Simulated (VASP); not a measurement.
# BN in VASP: further runs

BN is run at these levels: PBE+D3(BJ); tasks: single point.

Program: VASP 6.6.1. These are calculated values, not measurements. Logs are shortened: lines on timing, memory, paths and dates and some standing lists are left out, and cuts for length are marked.

## 1. The cell of the first run

The cell holds a slab with vacuum, 4 atoms: a = 2.508 Å, b = 2.508 Å, c = 17.500 Å, α = 90.00°, β = 90.00°, γ = 120.00°.

## 2. Single point, PBE+D3(BJ)

INCAR reads:

```
PREC = Accurate
ENCUT = 520
EDIFF = 1E-6
ISMEAR = 0
SIGMA = 0.05
LREAL = F
LASPH = T
NELM = 120
ALGO = Normal
ISIF = 2
LWAVE = F
LCHARG = T
LDIPOL = T
IDIPOL = 3
DIPOL = 0.5 0.5 0.357
GGA = PE
IVDW = 12
LELF = T
LVHAR = T
LVACPOTAV = T
NBANDS = 16
GGA_COMPAT = F
NELMDL = -8
```

KPOINTS reads:

```
Automatic mesh
0
Gamma
  12 12 1
```

POSCAR reads:

```
BN
1.0
    2.5081782805      0.0000000000      0.0000000000
   -1.2540891402      2.1721461081      0.0000000000
    0.0000000000      0.0000000000     17.5000000000
B N
2 2
Direct
    0.3333333333      0.6666666667      0.2571428571
    0.3333333333      0.6666666667      0.4571428571
    0.6666666667      0.3333333333      0.2571428571
    0.0000000000      1.0000000000      0.4571428571
```

Potentials or basis: VASP PAW PBE potentials, release 64 (B, N).

On the command line:

```
$ cat potpaw_PBE.64/B/POTCAR potpaw_PBE.64/N/POTCAR > POTCAR
$ mpirun -np 1 vasp_std > vasp.out
```

OUTCAR:

```text
PREC = Accurate
   ENCUT = 520
   EDIFF = 1E-6
   ISMEAR = 0
   LREAL = F
   LASPH = T
   NELM = 120
   ISIF = 2
   GGA = PE
   IVDW = 12
   NELMDL = -8
 IVDW          = 12

 ion  position               nearest neighbor table
   1  0.333  0.667  0.257-   3 1.45   3 1.45   3 1.45
   2  0.333  0.667  0.457-   4 1.45   4 1.45   4 1.45
   3  0.667  0.333  0.257-   1 1.45   1 1.45   1 1.45
   4  0.000  0.000  0.457-   2 1.45   2 1.45   2 1.45

  LATTYP: Found a hexagonal cell.
 ALAT       =     2.5081782805
 C/A-ratio  =     6.9771754807

  Lattice vectors:

 A1 = (   2.5081782805,   0.0000000000,   0.0000000000)
 A2 = (  -1.2540891402,   2.1721461081,   0.0000000000)
 A3 = (   0.0000000000,   0.0000000000,  17.5000000000)

Analysis of symmetry for initial positions (statically):
=====================================================================
 Subroutine PRICEL returns:
 Original cell was already a primitive cell.

 Routine SETGRP: Setting up the symmetry group for a
 hexagonal supercell.

 Subroutine GETGRP returns: Found 12 space group operations
 (whereof  6 operations were pure point group operations)
 out of a pool of 24 trial point group operations.

The static configuration has the point symmetry C_3v.
 The point group associated with its full space group is D_3d.

Analysis of symmetry for dynamics (positions and initial velocities):
=====================================================================
 Subroutine PRICEL returns:
 Original cell was already a primitive cell.

 Routine SETGRP: Setting up the symmetry group for a
 hexagonal supercell.

 Subroutine GETGRP returns: Found 12 space group operations
 (whereof  6 operations were pure point group operations)
 out of a pool of 24 trial point group operations.

The dynamic configuration has the point symmetry C_3v.
 The point group associated with its full space group is D_3d.

 Subroutine INISYM returns: Found 12 space group operations
 (whereof  6 operations are pure point group operations),
 and found     1 'primitive' translations

----------------------------------------------------------------------------------------

                                     Primitive cell

  volume of cell :      95.3423

  direct lattice vectors                    reciprocal lattice vectors
     2.508178281  0.000000000  0.000000000     0.398695742  0.230187094  0.000000000
    -1.254089140  2.172146108  0.000000000     0.000000000  0.460374188  0.000000000
     0.000000000  0.000000000 17.500000000     0.000000000  0.000000000  0.057142857

  length of vectors
     2.508178281  2.508178280 17.500000000     0.460374188  0.460374188  0.057142857

  position of ions in fractional coordinates (direct lattice)
     0.333333333  0.666666667  0.257142857
     0.333333333  0.666666667  0.457142857
     0.666666667  0.333333333  0.257142857
     0.000000000  0.000000000  0.457142857

  ion indices of the primitive-cell ions
   primitive index   ion index
                 1           1
                 2           2
                 3           3
                 4           4

----------------------------------------------------------------------------------------

 KPOINTS: Automatic mesh

Automatic generation of k-mesh.
 Grid dimensions read from file:
 generate k-points for:   12   12    1

 Generating k-lattice:

  Cartesian coordinates                     Fractional coordinates (reciprocal lattice)
     0.033224645  0.019182258  0.000000000     0.083333333 -0.000000000  0.000000000
     0.000000000  0.038364516  0.000000000     0.000000000  0.083333333  0.000000000
     0.000000000  0.000000000  0.057142857     0.000000000  0.000000000  1.000000000

  Length of vectors
     0.038364516  0.038364516  0.057142857

  Shift w.r.t. Gamma in fractional coordinates (k-lattice)
     0.000000000  0.000000000  0.000000000

 Subroutine IBZKPT returns following result:
 ===========================================

 Found     19 irreducible k-points:

 Following reciprocal coordinates:
            Coordinates               Weight
  0.000000  0.000000  0.000000      1.000000
  0.083333  0.000000  0.000000      6.000000
  0.166667  0.000000  0.000000      6.000000
  0.250000  0.000000  0.000000      6.000000
  0.333333  0.000000  0.000000      6.000000
  0.416667  0.000000  0.000000      6.000000
[... 11 lines left out ...]
  0.333333  0.250000  0.000000     12.000000
  0.333333  0.333333  0.000000      2.000000
   k-points           NKPTS =     19   k-points in BZ     NKDIM =     19   number of bands    NBANDS=     16
   number of dos      NEDOS =    301   number of ions     NIONS =      4
   total plane-waves  NPLWV =  56000
   dimension x,y,z NGX =    20 NGY =   20 NGZ =  140
   dimension x,y,z NGXF=    40 NGYF=   40 NGZF=  280
   ions per type =               2   2
   NGX,Y,Z   is equivalent  to a cutoff of  13.26, 13.26, 13.30 a.u.
   NGXF,Y,Z  is equivalent  to a cutoff of  26.51, 26.51, 26.60 a.u.
 SYSTEM =  unknown system
   PREC   = accura    normal or accurate (medium, high low for compatibility)
   ISTART =      0    job   : 0-new  1-cont  2-samecut
   ICHARG =      2    charge: 1-file 2-atom 10-const
   ISPIN  =      1    spin polarized calculation?
   LNONCOLLINEAR =      F non collinear calculations
   LSORBIT =      F    spin-orbit coupling
   LASPH  =      T    aspherical Exc in radial PAW
   ENCUT  =  520.0 eV  38.22 Ry    6.18 a.u.   4.66  4.66 32.54*2*pi/ulx,y,z
   NELM   =    120;   NELMIN=  2; NELMDL= -8     # of ELM steps
   EDIFF  = 0.1E-05   stopping-criterion for ELM
   LREAL  =      F    real-space projection
   EDIFFG = 0.1E-04   stopping-criterion for IOM
   NSW    =      0    number of steps for IOM
   IBRION =     -1    ionic relax: 0-MD 1-quasi-New 2-CG
   NFREE  =      0    steps in history (QN), initial steepest desc. (CG)
   ISIF   =      2    stress and relaxation
   ISYM   =      2    0-nonsym 1-usesym 2-fastsym
   POTIM  = 0.5000    time-step for ionic-motion
   TEBEG  =    0.0;   TEEND  =   0.0 temperature during run
   PSTRESS=    0.0 pullay stress
   NELECT =      16.0000    total number of electrons
   NUPDOWN=      -1.0000    fix difference up-down
   EMIN   =  10.00;   EMAX   =-10.00  energy-range for DOS
   EFERMI =   0.00;   METHOD = LEGACY
   ISMEAR =     0;   SIGMA  =   0.05  broadening in eV -4-tet -1-fermi 0-gaus
   EFERMI_NEDOS =   21; number of points for ismear=-14 and -15
   IALGO  =     38    algorithm
   IMIX   =      4    mixing-type and parameters
     AMIX     =   0.40;   BMIX     =  1.00
     AMIX_MAG =   1.60;   BMIX_MAG =  1.00
  volume/ion in A,a.u.               =      23.84       160.85
  Fermi-wavevector in a.u.,A,eV,Ry     =   0.902997  1.706417 11.094240  0.815404
  Thomas-Fermi vector in A             =   2.026269
   LORBIT       =      0    0 simple, 1 ext, 2 COOP (PROOUT), +10 PAW based schemes
   GGA     = PE    functional components
   LHFCALC =     F    Hartree Fock is set to
   AEXX    =    0.0000 exact exchange contribution
   IVDW    =    12    specifies the selected vdW correction
   LEPSILON=     F    determine dielectric tensor
   LRPA    =     F    only Hartree local field effects (RPA)
 non-spin polarized calculation
 Gauss-broadening in eV      SIGMA  =   0.05
  energy-cutoff  :      520.00
  volume of cell :       95.34
 maximum number of plane-waves:      2588
 NGX is ok and might be reduce to    20
   NGX =  9   NGY =  9   NGZ = 65

 dipolmoment           0.000000      0.000000      0.000155 electrons x Angstroem

 number of electron      16.0000002 magnetization

 dipolmoment           0.000000      0.000000     -0.000002 electrons x Angstroem

 Free energy of the ion-electron system (eV)
  ---------------------------------------------------
  ext. energy  EPLUGINS =         0.00000000
  ---------------------------------------------------
  free energy    TOTEN  =       -35.18880819 eV

  energy without entropy =      -35.18880819  energy(sigma->0) =      -35.18880819

 E-fermi :  -2.4942     XC(G=0):  -4.3363

 val. band max:       -2.7583281524   @ k =   0.3333   0.3333   0.0000
 cond. band min:       1.4815222201   @ k =   0.3333   0.3333   0.0000
 fundamental gap:      4.2398503724
 Fermi energy:        -2.4941926172

 k-point     1 :       0.0000    0.0000    0.0000
  band No.  band energies     occupation
      1     -20.4414      2.00000
      2     -20.3447      2.00000
      3      -8.3740      2.00000
      4      -7.5690      2.00000
      5      -4.0969      2.00000
      6      -4.0969      2.00000
[... 8 lines left out ...]
     15       8.4915      0.00000
     16       8.7954      0.00000

 k-point     2 :       0.0833    0.0000    0.0000
  band No.  band energies     occupation
      1     -20.3074      2.00000
      2     -20.2124      2.00000
      3      -8.1917      2.00000
      4      -7.3950      2.00000
      5      -4.6602      2.00000
      6      -4.6478      2.00000
[... 8 lines left out ...]
     15       8.5087      0.00000
     16       8.7197      0.00000

 k-point     3 :       0.1667    0.0000    0.0000
  band No.  band energies     occupation
      1     -19.9127      2.00000
      2     -19.8229      2.00000
      3      -7.6530      2.00000
      4      -6.8848      2.00000
      5      -6.0729      2.00000
      6      -6.0444      2.00000
[... 8 lines left out ...]
     15       8.2841      0.00000
     16       8.5414      0.00000
[... 267 lines left out ...]
 k-point    18 :       0.3333    0.2500    0.0000
  band No.  band energies     occupation
      1     -16.9461      2.00000
      2     -16.9251      2.00000
      3     -10.8693      2.00000
      4     -10.8350      2.00000
      5      -9.2569      2.00000
      6      -9.1988      2.00000
[... 8 lines left out ...]
     15      11.0627      0.00000
     16      11.4529      0.00000

 k-point    19 :       0.3333    0.3333    0.0000
  band No.  band energies     occupation
      1     -16.7430      2.00000
      2     -16.7430      2.00000
      3     -10.6340      2.00000
      4     -10.6340      2.00000
      5      -9.9588      2.00000
      6      -9.8665      2.00000
[... 8 lines left out ...]
     15      11.8692      0.00000
     16      11.8693      0.00000

------------------------ aborting loop because EDIFF is reached ----------------------------------------

 Edisp (eV)   -0.40973

 E8    (eV) :    -0.1256

  FORCE on cell =-STRESS in cart. coord.  units (eV):
  Direction    XX          YY          ZZ          XY          YZ          ZX
  --------------------------------------------------------------------------------------
  -------------------------------------------------------------------------------------
  Total      -0.01847    -0.01847    -0.12632    -0.00000     0.00000     0.00000
  in kB      -0.31046    -0.31046    -2.12274    -0.00000     0.00000     0.00000
  external pressure =       -0.91 kB  Pullay stress =        0.00 kB

 VOLUME and BASIS-vectors are now :
 -----------------------------------------------------------------------------
  energy-cutoff  :      520.00
  volume of cell :       95.34
      direct lattice vectors                 reciprocal lattice vectors
     2.508178281  0.000000000  0.000000000     0.398695742  0.230187094  0.000000000
    -1.254089140  2.172146108  0.000000000     0.000000000  0.460374188  0.000000000
     0.000000000  0.000000000 17.500000000     0.000000000  0.000000000  0.057142857

 POSITION                                       TOTAL-FORCE (eV/Angst)
 -----------------------------------------------------------------------------------
     -0.00000      1.44810      4.50000        -0.000000      0.000000      0.022631
     -0.00000      1.44810      8.00000         0.000000     -0.000000     -0.022631
      1.25409      0.72405      4.50000        -0.000000     -0.000000      0.001911
      0.00000      0.00000      8.00000        -0.000000      0.000000     -0.001911
 -----------------------------------------------------------------------------------
    total drift:                                0.000000     -0.000000     -0.000029

  FREE ENERGIE OF THE ION-ELECTRON SYSTEM (eV)
  ---------------------------------------------------
  free  energy   TOTEN  =       -35.5985390303 eV

  energy  without entropy=      -35.5985390303  energy(sigma->0) =      -35.59853903

 vacuum level on the upper side and lower side of the slab         3.070         3.070
```

Wall time 40 s (1 thread of Intel Xeon (Emerald Rapids), shared host); peak memory 0.23 GiB.

Results:

* Free energy: -35.5985 eV
* Largest force: 0.023 eV/Å
* Band gap on the k mesh: 4.24 eV
* Dispersion energy per atom: -0.102 eV

Forces on the atoms (eV/Å):
```
B    0.000  0.000  0.023
B    0.000  0.000 -0.023
N    0.000  0.000  0.002
N    0.000  0.000 -0.002
```

Levels at points of the mesh, in eV from the valence-band top:
```tsv
k point	band 6	band 7	band 8	band 9	band 10	band 11
(0.00, 0.00, 0.00)	-1.34	-1.34	-1.34	4.74	5.33	6.16
(0.50, 0.00, 0.00)	-4.11	-0.93	-0.89	4.54	5.06	9.60
```

## 3. Single point, PBE+D3(BJ) (layers slid over each other)

INCAR reads:

```
SYSTEM = BN
  PREC = Accurate
  ENCUT = 520
  EDIFF = 1E-6
  ISMEAR = 0
  SIGMA = 0.05
  LREAL = .False.
  LASPH = .True.
  NELM = 120
  ALGO = Normal
  ISIF = 2
  LWAVE = .False.
  LCHARG = .False.
  LDIPOL = .True.
  IDIPOL = 3
  DIPOL = 0.5 0.5 0.365
  GGA = PE
  IVDW = 12
  NBANDS = 16
  GGA_COMPAT = .False.
  NELMDL = -8
```

KPOINTS reads:

```
Automatic mesh
0
Gamma
  12 12 1
  0 0 0
```

POSCAR reads:

```
BN
1.0
    2.5081782805      0.0000000000      0.0000000000
   -1.2540891402      2.1721461081      0.0000000000
    0.0000000000      0.0000000000     17.5000000000
B N
2 2
Direct
    0.3333333333      0.6666666667      0.2571428571
    1.0000000000      0.0000000000      0.4731428571
    0.6666666667      0.3333333333      0.2571428571
    0.6666666667      0.3333333333      0.4731428571
```

Potentials or basis: VASP PAW PBE potentials, release 64 (B, N).

On the command line:

```
$ cat potpaw_PBE.64/B/POTCAR potpaw_PBE.64/N/POTCAR > POTCAR
$ mpirun -np 1 vasp_std > vasp.out
```

Wall time 75 s (1 thread of Intel Xeon 8481C, shared host); peak memory 0.23 GiB.

Results (log left out):

```yaml
Free_energy: -35.5820 eV
Largest_force: 0.020 eV/Å
Band_gap_on_the_k_mesh: 4.35 eV (least direct gap 4.54 eV)
Dispersion_energy_per_atom: -0.097 eV
```

Forces in eV/Å, atoms in the order of the input:
```
B    0.000  0.000  0.020
B    0.000  0.000 -0.020
N    0.000  0.000  0.008
N    0.000  0.000 -0.008
```

Levels at points of the mesh, in eV from the valence-band top:
```tsv
k point	band 6	band 7	band 8	band 9	band 10	band 11
(0.00, 0.00, 0.00)	-1.46	-1.45	-1.45	4.56	5.18	5.96
(0.50, 0.00, 0.00)	-4.24	-1.15	-0.88	4.35	5.01	9.46
```

Caveat: the cell differs from its parent crystal (layers slid over each other).
